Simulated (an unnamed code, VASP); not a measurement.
# Ti: VASP beside the unnamed code

```
Ti
1.0
    -1.60750    1.60750    1.60750
     1.60750   -1.60750    1.60750
     1.60750    1.60750   -1.60750
Ti
1
Direct
  0.00000 0.00000 0.00000
```

Alike in both runs: task single point; functional PBE0; k mesh 8 × 8 × 8; occupations fermi-dirac, width 0.05 eV; no spin polarisation.

|  | VASP | unnamed code |
| --- | --- | --- |
| version | VASP 6.6.1 | unnamed code |
| potentials or method | VASP PAW PBE potentials, release 64 (Ti_sv) | unnamed-code PAW |
| plane-wave cutoff (eV) | 520 | 420 |
| valence electrons in the cell | 12 | 12 |

The unnamed code gave:

| Item | Value |
| --- | --- |
| gap on the k mesh at the Fermi level (eV) | none |
| pressure (GPa) | 2.7 |

Problem. Which values does VASP return?

Solution. gap on the k mesh at the Fermi level (eV): none; pressure (GPa): 1.9.

A gap of «none» marks a metal or a gap that the smearing closes. With one functional, cell and mesh, what is left measures potentials, basis and numerics.

Cost of the runs:

|  | VASP | unnamed code |
| --- | --- | --- |
| wall time | not given | 90 s |
| run on | 1 core | 2 threads |
| processor | Intel Xeon Platinum 8259CL (Skylake/Cascade Lake) | AMD EPYC 7R13 (Zen 3) |
| GPUs | none | 1 NVIDIA H100 GPU |
| launch command | `mpirun -np 1 vasp_std > vasp.out` | not recorded |

Each run was timed once on a shared host, so it is rough. A run may also have computed things that aren't shown. The unnamed code was a development build. These times show the scale of the cost.
